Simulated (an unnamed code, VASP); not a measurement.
V: VASP beside the unnamed code

```xyz
4
Lattice="1.4166 -4.4321 0.0000 1.4166 4.4321 0.0000 0.0000 0.0000 4.2523" Properties=species:S:1:pos:R:3 pbc="T T T"
V     1.4166    3.2295    4.2523
V     1.4166   -1.2025    2.1262
V     1.4166   -3.2295    0.0000
V     1.4166    1.2025    2.1262
```

Alike in both runs: functional PBEsol; k mesh 6 × 6 × 4; occupations gaussian, width 0.1 eV; no spin polarisation.

The unnamed code relaxed the structure, and its values are those at the end. VASP's run is a single point on that final structure, the one shown.

|  | VASP | unnamed code |
| --- | --- | --- |
| version | VASP 6.6.1 | unnamed code |
| potentials or method | VASP PAW PBE potentials, release 64 (V_sv) | scalar-relativistic, plane waves, PAW |
| plane-wave cutoff (eV) | 520 | 420 |
| valence electrons in the cell | 52 | 52 |

|  | VASP | unnamed code | unnamed code less VASP |
| --- | --- | --- | --- |
| gap on the k mesh at the Fermi level (eV) | none | none | - |
| pressure (GPa) | 0.3 | 0.0 | -0.28 |
| rms of the force components (eV/Å) | 0.004 | 0.003 | -0.0010 |

VASP's potentials were made for PBE, not for PBEsol. A gap of «none» marks a metal or a gap that the smearing closes.

The k mesh is coarse, so the values compare programs but aren't converged.
